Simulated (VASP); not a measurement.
# Al26N27 (a cell with a defect) in VASP: a series of runs, part 2 of 2

VASP 6.6.1.

### Step 3. Relaxation of the atoms, PBE (atoms taken out)

Input file INCAR:

```
SYSTEM = Al26N27
ALGO = Normal ; EDIFF = 1E-6
EDIFFG = -0.03 ; ENCUT = 520
GGA = PE ; IBRION = 2
ISIF = 2 ; ISMEAR = -1
LASPH = .TRUE. ; LCHARG = .FALSE.
LREAL = Auto ; LUSENCCL = .FALSE.
LWAVE = .FALSE. ; NELECT = 216.0
NELM = 60 ; NSW = 60
PREC = Accurate ; SIGMA = 0.01
```

Input file KPOINTS:

```
k-points
0
G
  3 3 3
  0 0 0
```

Input file POSCAR:

```
Al26N27
1.0
    0.0000000000      5.9070000000      5.9070000000
    5.9070000000      0.0000000000      5.9070000000
    5.9070000000      5.9070000000      0.0000000000
Al N
26 27
Direct
    0.0000000000      0.0000000000      0.3333333333
    0.0000000000      0.0000000000      0.6666666667
    0.0000000000      0.3333333333      0.0000000000
    0.0000000000      0.3333333333      0.3333333333
    0.0000000000      0.3333333333      0.6666666667
    0.0000000000      0.6666666667      0.0000000000
    0.0000000000      0.6666666667      0.3333333333
    0.0000000000      0.6666666667      0.6666666667
    0.3333333333      0.0000000000      0.0000000000
    0.3333333333      0.0000000000      0.3333333333
    0.3333333333      0.0000000000      0.6666666667
    0.3333333333      0.3333333333      0.0000000000
    0.3333333333      0.3333333333      0.3333333333
    0.3333333333      0.3333333333      0.6666666667
    0.3333333333      0.6666666667      0.0000000000
    0.3333333333      0.6666666667      0.3333333333
    0.3333333333      0.6666666667      0.6666666667
    0.6666666667      0.0000000000      0.0000000000
    0.6666666667      0.0000000000      0.3333333333
    0.6666666667      0.0000000000      0.6666666667
    0.6666666667      0.3333333333      0.0000000000
    0.6666666667      0.3333333333      0.3333333333
    0.6666666667      0.3333333333      0.6666666667
    0.6666666667      0.6666666667      0.0000000000
    0.6666666667      0.6666666667      0.3333333333
    0.6666666667      0.6666666667      0.6666666667
    0.1666666667      0.1666666667      0.1666666667
    0.1666666667      0.1666666667      0.5000000000
    0.1666666667      0.1666666667      0.8333333333
    0.1666666667      0.5000000000      0.1666666667
    0.1666666667      0.5000000000      0.5000000000
    0.1666666667      0.5000000000      0.8333333333
    0.1666666667      0.8333333333      0.1666666667
    0.1666666667      0.8333333333      0.5000000000
    0.1666666667      0.8333333333      0.8333333333
    0.5000000000      0.1666666667      0.1666666667
    0.5000000000      0.1666666667      0.5000000000
    0.5000000000      0.1666666667      0.8333333333
    0.5000000000      0.5000000000      0.1666666667
    0.5000000000      0.5000000000      0.5000000000
    0.5000000000      0.5000000000      0.8333333333
    0.5000000000      0.8333333333      0.1666666667
    0.5000000000      0.8333333333      0.5000000000
    0.5000000000      0.8333333333      0.8333333333
    0.8333333333      0.1666666667      0.1666666667
    0.8333333333      0.1666666667      0.5000000000
    0.8333333333      0.1666666667      0.8333333333
    0.8333333333      0.5000000000      0.1666666667
    0.8333333333      0.5000000000      0.5000000000
    0.8333333333      0.5000000000      0.8333333333
    0.8333333333      0.8333333333      0.1666666667
    0.8333333333      0.8333333333      0.5000000000
    0.8333333333      0.8333333333      0.8333333333
```

Potentials or basis: VASP PAW PBE potentials, release 64 (Al, N).

The run is started by

```bash
$ cat potpaw_PBE.64/Al/POTCAR potpaw_PBE.64/N/POTCAR > POTCAR
$ mpirun -np 1 vasp_std > vasp.out
```

OUTCAR:

```text
SYSTEM = Al26N27
   EDIFF = 1E-6
   EDIFFG = -0.03
   ENCUT = 520
   GGA = PE
   IBRION = 2
   ISIF = 2
   ISMEAR = -1
   LASPH = .TRUE.
   LREAL = Auto
   NELECT = 216.0
   NELM = 60
   NSW = 60
   PREC = Accurate

 ion  position               nearest neighbor table
   1  0.000  0.000  0.333-  33 1.97  45 1.97  34 1.97  27 1.97  46 1.97  52 1.97  19 2.78  22 2.78
                             3 2.78   4 2.78   7 2.78   9 2.78  10 2.78  16 2.78  20 2.78   8 2.78
   2  0.000  0.000  0.667-  35 1.97  47 1.97  28 1.97  46 1.97  34 1.97  53 1.97  20 2.78  23 2.78
                             5 2.78   6 2.78   8 2.78  11 2.78  17 2.78  18 2.78  10 2.78   4 2.78
   3  0.000  0.333  0.000-  29 1.97  45 1.97  32 1.97  27 1.97  48 1.97  50 1.97  21 2.78  22 2.78
                             1 2.78   4 2.78   5 2.78   9 2.78  12 2.78  14 2.78   8 2.78  24 2.78
   4  0.000  0.333  0.333-  27 1.97  46 1.97  48 1.97  28 1.97  30 1.97  49 1.97   1 2.78   3 2.78
                            10 2.78  12 2.78  13 2.78  22 2.78  23 2.78  25 2.78   2 2.78   6 2.78
   5  0.000  0.333  0.667-  28 1.97  29 1.97  47 1.97  50 1.97  49 1.97  31 1.97   2 2.78   3 2.78
                            11 2.78  14 2.78  21 2.78  23 2.78  13 2.78  26 2.78   4 2.78   7 2.78
   6  0.000  0.667  0.000-  35 1.97  51 1.97  30 1.97  48 1.97  32 1.97  53 1.97  24 2.78  25 2.78
                             2 2.78   7 2.78   8 2.78  15 2.78  17 2.78  18 2.78  12 2.78   4 2.78
   7  0.000  0.667  0.333-  30 1.97  33 1.97  51 1.97  52 1.97  31 1.97  49 1.97   1 2.78   6 2.78
                            15 2.78  16 2.78  19 2.78  25 2.78  13 2.78  26 2.78   5 2.78   4 2.78
   8  0.000  0.667  0.667-  53 1.97  34 1.97  32 1.97  50 1.97  52 1.97  31 1.97   2 2.78   6 2.78
                            17 2.78  20 2.78  24 2.78  26 2.78  14 2.78  16 2.78   3 2.78   1 2.78
   9  0.333  0.000  0.000-  29 1.97  33 1.97  27 1.97  38 1.97  42 1.97  44 1.97  15 2.78  16 2.78
[... 48 lines left out ...]
  40  0.500  0.500  0.500-  14 1.97  16 1.97  17 1.97  22 1.97  23 1.97  25 1.97
  41  0.500  0.500  0.833-  17 1.97  23 1.97  12 1.97  21 1.97  15 1.97  26 1.97
  42  0.500  0.833  0.167-  10 1.97  16 1.97  24 1.97  25 1.97   9 1.97  18 1.97
  43  0.500  0.833  0.500-  17 1.97  25 1.97  10 1.97  19 1.97  11 1.97  26 1.97
  44  0.500  0.833  0.833-  26 1.97  15 1.97  11 1.97  20 1.97  24 1.97   9 1.97
  45  0.833  0.167  0.167-  22 1.97   3 1.97  19 1.97  21 1.97   1 1.97
  46  0.833  0.167  0.500-   4 1.97  20 1.97  22 1.97  23 1.97   1 1.97   2 1.97
  47  0.833  0.167  0.833-  23 1.97   5 1.97  18 1.97  21 1.97   2 1.97
  48  0.833  0.500  0.167-   4 1.97  22 1.97  24 1.97  25 1.97   6 1.97   3 1.97
  49  0.833  0.500  0.500-  23 1.97  25 1.97   7 1.97   4 1.97   5 1.97  26 1.97
  50  0.833  0.500  0.833-  26 1.97  21 1.97   5 1.97   3 1.97  24 1.97   8 1.97
[... 263 lines left out ...]
 Free energy of the ion-electron system (eV)
  ---------------------------------------------------
  ext. energy  EPLUGINS =         0.00000000
  ---------------------------------------------------
  free energy    TOTEN  =      -344.20361676 eV

  energy without entropy =     -344.20361676  energy(sigma->0) =     -344.20361676

------------------------ aborting loop because EDIFF is reached ----------------------------------------

  FORCE on cell =-STRESS in cart. coord.  units (eV):
  Direction    XX          YY          ZZ          XY          YZ          ZX
  --------------------------------------------------------------------------------------
  -------------------------------------------------------------------------------------
  Total      112.7446132    112.7446132    112.7446132      0.0000000      0.0000000     -0.0000000
  in kB      438.2031300    438.2031300    438.2031300      0.0000000      0.0000000     -0.0000000
  external PRESSURE =     438.2031300 kB  Pullay stress =       0.0000000 kB
[... 509 lines left out ...]
--------------------------------------- Ionic step        7  -------------------------------------------

 number of electron     216.0000016 magnetization

 Free energy of the ion-electron system (eV)
  ---------------------------------------------------
  ext. energy  EPLUGINS =         0.00000000
  ---------------------------------------------------
  free energy    TOTEN  =      -346.45796791 eV

  energy without entropy =     -346.45796791  energy(sigma->0) =     -346.45796791

 E-fermi :  11.0645     XC(G=0): -12.5926

 val. band max:       10.7829414652   @ k =   0.0000   0.0000   0.0000
 cond. band min:      16.0109485562   @ k =   0.3333   0.3333   0.0000
 fundamental gap:      5.2280070910
 Fermi energy:        11.0645425915

 k-point     1 :       0.0000    0.0000    0.0000
  band No.  band energies     occupation
      1      -7.6712      2.00000
      2      -5.6677      2.00000
      3      -5.5019      2.00000
      4      -5.5019      2.00000
      5      -5.5019      2.00000
      6      -5.3780      2.00000
[... 481 lines left out ...]
    119      18.3604      0.00000
    120      18.4265      0.00000
 [bands above 120 left out]

------------------------ aborting loop because EDIFF is reached ----------------------------------------

  FORCE on cell =-STRESS in cart. coord.  units (eV):
  Direction    XX          YY          ZZ          XY          YZ          ZX
  --------------------------------------------------------------------------------------
  -------------------------------------------------------------------------------------
  Total      114.9890524    114.9890524    114.9890524      0.0000000      0.0000000     -0.0000000
  in kB      446.9265644    446.9265644    446.9265644      0.0000000      0.0000000     -0.0000000
  external PRESSURE =     446.9265644 kB  Pullay stress =       0.0000000 kB
[... 68 lines left out ...]
  FREE ENERGIE OF THE ION-ELECTRON SYSTEM (eV)
  ---------------------------------------------------
  free  energy   TOTEN  =      -346.4579679122 eV

  energy  without entropy=     -346.4579679122  energy(sigma->0) =     -346.45796791

 reached required accuracy - stopping structural energy minimisation
```

OSZICAR:

```text
N       E                     dE             d eps       ncg     rms          rms(c)
DAV:   1     0.102599684230E+04    0.10260E+04   -0.10747E+05  1104   0.151E+03
DAV:   2    -0.322067271658E+03   -0.13481E+04   -0.13152E+04  1364   0.305E+02
DAV:   3    -0.395398559847E+03   -0.73331E+02   -0.73044E+02  1264   0.802E+01
[... 75 lines left out ...]
DAV:   1    -0.346457963877E+03   -0.19845E-03   -0.60831E-02  1172   0.741E-01    0.411E-02
DAV:   2    -0.346457993637E+03   -0.29760E-04   -0.10565E-03  1280   0.908E-02    0.281E-02
DAV:   3    -0.346457969069E+03    0.24568E-04   -0.62542E-05  1312   0.311E-02    0.140E-02
DAV:   4    -0.346457967950E+03    0.11186E-05   -0.35978E-05  1280   0.173E-02    0.826E-03
DAV:   5    -0.346457967912E+03    0.38268E-07   -0.22979E-06   896   0.454E-03
   7 F= -.34645797E+03 E0= -.34645797E+03  d E =-.782792E-02
```

CONTCAR:

```text
Al26N27
    1.000000000000000
     0.0000000000000000    5.9070000000000000    5.9070000000000000
     5.9070000000000000    0.0000000000000000    5.9070000000000000
     5.9070000000000000    5.9070000000000000    0.0000000000000000
  Al              N
    26    27
Direct
     0.0000000000000000    0.0000000000000000    0.3237663768733717
     0.0000000000000000    0.0000000000000000    0.6762336231266284
     0.0000000000000000    0.3237663768733717    0.0000000000000000
     0.9985887453340460    0.3338037515219818    0.3338037515219818
     0.0000000000000000    0.3237663768733717    0.6762336231266284
     0.0000000000000000    0.6762336231266284    0.0000000000000000
[... 45 lines left out ...]
     0.8328851054773057    0.8328851054773057    0.5013446834680741
     0.8328851054773057    0.8328851054773057    0.8328851054773057

  0.00000000E+00  0.00000000E+00  0.00000000E+00
  0.00000000E+00  0.00000000E+00  0.00000000E+00
  0.00000000E+00  0.00000000E+00  0.00000000E+00
  0.00000000E+00  0.00000000E+00  0.00000000E+00
  0.00000000E+00  0.00000000E+00  0.00000000E+00
  0.00000000E+00  0.00000000E+00  0.00000000E+00
[... 45 lines left out ...]
  0.00000000E+00  0.00000000E+00  0.00000000E+00
  0.00000000E+00  0.00000000E+00  0.00000000E+00
```

Run time: 11 min. Hardware: 1 × NVIDIA H100 80GB with 1 thread of AMD EPYC 7R13 (Zen 3), shared host; peak memory 1.6 GiB.

What came out:

* Free energy: -346.4580 eV
* Energy gained by relaxing: 42.5 meV/atom
* Ionic steps: 7
* Largest force after relaxing: 0.026 eV/Å

Forces in eV/Å, atoms in the order of the input:
```
Al   0.007  0.007  0.000
Al  -0.007 -0.007  0.000
Al   0.007  0.000  0.007
Al   0.005 -0.005 -0.005
Al   0.000 -0.007  0.007
Al  -0.007  0.000 -0.007
Al   0.000  0.007 -0.007
Al  -0.005  0.005  0.005
Al   0.000  0.007  0.007
Al  -0.005  0.005 -0.005
Al  -0.007  0.000  0.007
Al  -0.005 -0.005  0.005
Al   0.005  0.005  0.005
Al   0.000  0.000  0.022
Al  -0.007  0.007  0.000
Al   0.000  0.022  0.000
Al  -0.022  0.000  0.000
Al   0.000 -0.007 -0.007
Al   0.007  0.000 -0.007
Al   0.005 -0.005  0.005
Al   0.007 -0.007  0.000
Al   0.022  0.000  0.000
Al   0.000 -0.022  0.000
Al   0.005  0.005 -0.005
Al   0.000  0.000 -0.022
Al  -0.005 -0.005 -0.005
N    0.015  0.015  0.015
N   -0.015 -0.015  0.015
N    0.000  0.000  0.012
N   -0.015  0.015 -0.015
N    0.000  0.010  0.010
N   -0.010  0.000  0.010
N    0.000  0.012  0.000
N   -0.010  0.010  0.000
N   -0.012  0.000  0.000
N    0.015 -0.015 -0.015
N    0.010  0.000  0.010
N    0.000 -0.010  0.010
N    0.010  0.010  0.000
N    0.000  0.000  0.000
N   -0.010 -0.010  0.000
N    0.000  0.010 -0.010
N   -0.010  0.000 -0.010
N   -0.015  0.015  0.015
N    0.012  0.000  0.000
N    0.010 -0.010  0.000
N    0.000 -0.012  0.000
N    0.010  0.000 -0.010
N    0.000 -0.010 -0.010
N    0.015 -0.015  0.015
N    0.000  0.000 -0.012
N    0.015  0.015 -0.015
N   -0.015 -0.015 -0.015
```

The path:
```
step  energy change (eV)  largest force (eV/Å)  pressure (GPa)
   1              0.0000                2.9881           43.82
   2              0.9404                5.0263           47.97
   3             -2.0480                1.0513           44.58
   4             -2.2115                0.4185           44.68
   5             -2.2465                0.1525           44.61
   6             -2.2541                0.0562           44.70
   7             -2.2544                0.0264           44.69
```

Final structure:
```
Al N
1.0
     0.00000    5.90700    5.90700
     5.90700    0.00000    5.90700
     5.90700    5.90700    0.00000
Al N
26 27
Direct
  0.00000 0.00000 0.32377
  0.00000 0.00000 0.67623
  0.00000 0.32377 0.00000
  0.99859 0.33380 0.33380
  0.00000 0.32377 0.67623
  0.00000 0.67623 0.00000
  0.00000 0.67623 0.32377
  0.00141 0.66620 0.66620
  0.32377 0.00000 0.00000
  0.33380 0.99859 0.33380
  0.32377 0.00000 0.67623
  0.33380 0.33380 0.99859
  0.33380 0.33380 0.33380
  0.33274 0.33274 0.66726
  0.32377 0.67623 0.00000
  0.33274 0.66726 0.33274
  0.33274 0.66726 0.66726
  0.67623 0.00000 0.00000
  0.67623 0.00000 0.32377
  0.66620 0.00141 0.66620
  0.67623 0.32377 0.00000
  0.66726 0.33274 0.33274
  0.66726 0.33274 0.66726
  0.66620 0.66620 0.00141
  0.66726 0.66726 0.33274
  0.66620 0.66620 0.66620
  0.16711 0.16711 0.16711
  0.16711 0.16711 0.49866
  0.17387 0.17387 0.82613
  0.16711 0.49866 0.16711
  0.16549 0.50000 0.50000
  0.16549 0.50000 0.83451
  0.17387 0.82613 0.17387
  0.16549 0.83451 0.50000
  0.17387 0.82613 0.82613
  0.49866 0.16711 0.16711
  0.50000 0.16549 0.50000
  0.50000 0.16549 0.83451
  0.50000 0.50000 0.16549
  0.50000 0.50000 0.50000
  0.50000 0.50000 0.83451
  0.50000 0.83451 0.16549
  0.50000 0.83451 0.50000
  0.50134 0.83289 0.83289
  0.82613 0.17387 0.17387
  0.83451 0.16549 0.50000
  0.82613 0.17387 0.82613
  0.83451 0.50000 0.16549
  0.83451 0.50000 0.50000
  0.83289 0.50134 0.83289
  0.82613 0.82613 0.17387
  0.83289 0.83289 0.50134
  0.83289 0.83289 0.83289
```

Levels at points of the mesh, in eV from the Fermi level:
| k point | band 106 | band 107 | band 108 | band 109 | band 110 | band 111 |
| --- | --- | --- | --- | --- | --- | --- |
| (0.00, 0.00, 0.00) | -0.28 | -0.28 | -0.28 | 5.64 | 5.64 | 5.71 |

Caveat: the cell carries a net charge on a neutralising background, which shifts energy and pressure; the cell differs from its parent crystal (atoms taken out); the cell is charged against a uniform background, so pressure and absolute levels hang on convention.
